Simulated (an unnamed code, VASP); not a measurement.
# Two plane-wave programs on Ti2C

File POSCAR:

```
Ti2C
1.0
    1.5417572175      0.8901339445      4.8273270015
   -1.5417572175      0.8901339445      4.8273270015
    0.0000000000     -1.7802678891      4.8273270015
Ti C
2 1
Direct
    0.2453083651      0.2453083651      0.2453083651
    0.7546916349      0.7546916349      0.7546916349
    0.5000000000      0.5000000000      0.5000000000
```

Contents of INCAR.step1:

```
SYSTEM = Ti2C
ALGO     = Normal         ! electronic algorithm
EDIFF    = 1E-4           ! SCF threshold, eV
ENCUT    = 520            ! plane-wave cutoff, eV
GGA      = PE             ! functional
ISMEAR   = 0              ! smearing method
LASPH    = .True.         ! aspherical terms in the spheres
LCHARG   = .False.        ! write CHGCAR
LREAL    = .False.        ! projectors in reciprocal space
LWAVE    = .True.         ! write WAVECAR
NBANDS   = 21             ! bands
NELM     = 60             ! most SCF steps
PREC     = Accurate       ! precision mode
SIGMA    = 0.1            ! smearing width, eV
```

Contents of INCAR.step2:

```
SYSTEM = Ti2C
ALGO     = Normal         ! electronic algorithm
EDIFF    = 1E-7           ! SCF threshold, eV
ENCUT    = 520            ! plane-wave cutoff, eV
ISIF     = 2              ! what is computed and relaxed
ISMEAR   = 0              ! smearing method
ISTART   = 1            
LASPH    = .True.         ! aspherical terms in the spheres
LCHARG   = .False.        ! write CHGCAR
LMIXTAU  = .True.       
LREAL    = .False.        ! projectors in reciprocal space
LWAVE    = .False.        ! write WAVECAR
METAGGA  = R2SCAN         ! meta-GGA
NBANDS   = 21             ! bands
NELM     = 60             ! most SCF steps
PREC     = Accurate       ! precision mode
SIGMA    = 0.1            ! smearing width, eV
```

KPOINTS

```
k-points
0
Gamma
  18 18 18
  0 0 0
```

Input for the unnamed code:

```yaml
crystal:
  lattice:
    - [1.5417572175, 0.8901339445, 4.8273270015]
    - [-1.5417572175, 0.8901339445, 4.8273270015]
    - [0.0, -1.7802678891, 4.8273270015]
  atoms:
    - { symbol: Ti, position: [0.2453083651, 0.2453083651, 0.2453083651] }
    - { symbol: Ti, position: [0.7546916349, 0.7546916349, 0.7546916349] }
    - { symbol: C, position: [0.5, 0.5, 0.5] }
basis:
  ecutwfc: 500
kpoints:
  mp_grid: { grid: [18, 18, 18] }
  band_path:
    path:
      - [[0.0, 0.0, 0.0], [0.5, 0.5, 0.5], [0.81066571, 0.18933429, 0.5]]
      - [[0.5, -0.18933429, 0.18933429], [0.5, 0.0, 0.0], [0.0, 0.0, 0.0], [0.34466715, -0.34466715, 0.0]]
      - [[0.65533285, 0.0, 0.34466715], [0.5, 0.0, 0.5], [0.0, 0.0, 0.0]]
    npoints: 14
hamiltonian:
  xc: r2scan
scf:
  occupations: { method: gaussian, width: 0.1 }
  n_extra_bands: 7
output:
  forces: true
  stress: true
  eigenvalues: true
  populations: true
  dos: { projected: true, de: 0.02, nscf_kmesh: { grid: [27, 27, 27] } }
  bader: true
  write_density: true
  write_potential: true
  elf: true
  volumetric_format: npy
```

Alike in both runs: task single point; functional r2SCAN; k mesh 18 × 18 × 18; occupations gaussian, width 0.1 eV; no spin polarisation.

|  | VASP | unnamed code |
| --- | --- | --- |
| version | VASP 6.6.1 | unnamed code |
| potentials or method | VASP PAW PBE potentials, release 64 (Ti_sv, C), cutoff 520 eV | scalar-relativistic, plane waves, PAW |
| valence electrons in the cell | 28 | 28 |

|  | VASP | unnamed code | unnamed code less VASP |
| --- | --- | --- | --- |
| gap on the k mesh at the Fermi level (eV) | none | none | - |
| pressure (GPa) | -0.3 | -1.0 | -0.72 |
| rms of the force components (eV/Å) | 0.001 | 0.039 | +0.0377 |

VASP's potentials were made for PBE, not for r2SCAN. Atom by atom the forces differ by 0.040 eV/Å (rms over components). A gap of «none» marks a metal or a gap that the smearing closes.

Cost of the runs:

|  | unnamed code | VASP |
| --- | --- | --- |
| wall time | 175 s | not given |
| run on | 1 thread | 1 core |
| processor | Intel Xeon at 2.7 GHz | AMD EPYC 9R45 (Zen 5) |
| launch command | `dft run input.yaml --threads 1 --pin off --max-ram 2560MiB --backend cpu --events-out ev --progress --plain --runs-dir out` | `mpirun -np 1 vasp_std > vasp.out` |

Each time is that of a single run on a shared host, so it is rough. A run may also have computed things that aren't shown. The unnamed code was a development build. These times show the scale of the cost.
